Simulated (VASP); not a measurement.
Runs of VASP 6.6.1 on LaBi. The structure is that of space group Pm-3m (No. 221), or close to it. The cells are those of the table. 

```csv
cell,gap on the mesh (eV),pressure (GPa)
"a = 3.427 Å, 2 atoms",none,60.3
"a = 3.526 Å, 2 atoms",none,40.2
"a = 3.944 Å, 2 atoms",none,0.0
"a = 3.671 Å, 2 atoms",none,(a)
```

Alike in all rows: task single point; level LDA; potentials or basis VASP PAW LDA potentials, release 64 (La, Bi_d); no spin polarisation; k mesh 6 × 6 × 6; cutoff (eV) 500; smearing fermi-dirac 0.1 eV.

Task: Estimate the missing entries.

Result: (a) 20.1.

Caveats: spin-orbit coupling is left out, which moves the levels of the heavy elements; the cell stands under pressure (at least some runs).

A k mesh can miss the band edges, and the runs leave out spin-orbit coupling on Bi, La.

A gap of «none» marks levels without a gap at the run's occupations.

Time and hardware: 4 timed runs behind this (LDA single point; inputs of 2 atoms) needed 8.6 to 36 s of wall time each, on one MPI rank of Intel Xeon 8481C. Launch command: `mpirun -np 1 vasp_std > vasp.out`. The hosts were shared, so the times are rough.
